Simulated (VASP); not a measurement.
A run of VASP 6.6.1 is set up as follows.

The input INCAR:

```
ALGO = Normal
DIPOL = 0.5 0.5 0.320
EDIFF = 1E-6
ENCUT = 520
GGA = PE
IDIPOL = 3
ISIF = 2
ISMEAR = 0
IVDW = 12
LASPH = T
LCHARG = F
LDIPOL = T
LREAL = F
LWAVE = F
NBANDS = 42
NELM = 80
PREC = Accurate
SIGMA = 0.05
```

Contents of KPOINTS:

```
k-points
0
Gamma
  7 5 1
```

File POSCAR:

```
Ga3As3CO
1.0
    4.0137031122      0.0000000000      0.0000000000
    0.0000000000      5.6762333766      0.0000000000
    0.0000000000      0.0000000000     23.3352699183
Ga As O C
3 3 1 1
Direct
    0.5000000000      0.5000000000      0.1714143446
    0.0000000000      0.0653835280      0.2680035050
    0.5000000000      0.4894639658      0.3228546360
    0.0000000000      0.2500000000      0.1714143446
    0.5000000000      0.8102208721      0.2504948971
    0.0000000000      0.2887573246      0.3593388869
    0.5000000000      0.7887573246      0.4836142868
    0.5000000000      0.7887573246      0.5328959109
```

Potentials or basis: VASP PAW PBE potentials, release 64 (Ga_d, As, O, C).

Launch:

```bash
$ cat potpaw_PBE.64/Ga_d/POTCAR potpaw_PBE.64/As/POTCAR potpaw_PBE.64/O/POTCAR potpaw_PBE.64/C/POTCAR > POTCAR
$ mpirun -np 1 vasp_std > vasp.out
```

**Question.** What does it give for the largest force?

**Answer.** 1.106 eV/Å.

**Question.** Estimate the dispersion energy per atom.

**Answer.** -0.159 eV.

**Question.** Predict the band gap on the k mesh.

**Answer.** 0.40 eV (least direct gap 0.76 eV).

Forces in eV/Å, atoms in the order of the input:
```
Ga   0.000 -0.309  1.032
Ga   0.000 -0.011  0.022
Ga   0.000  0.013  0.025
As   0.000  0.315 -1.060
As   0.000  0.009 -0.014
As   0.000 -0.013  0.049
O    0.000 -0.009  0.678
C    0.000  0.004 -0.733
```

The PBE+D3(BJ) single point behind this (8 atoms in its input) needed 6.8 min (wall time) on one MPI rank of Intel Xeon (Emerald Rapids). The host was shared, so the time is rough.
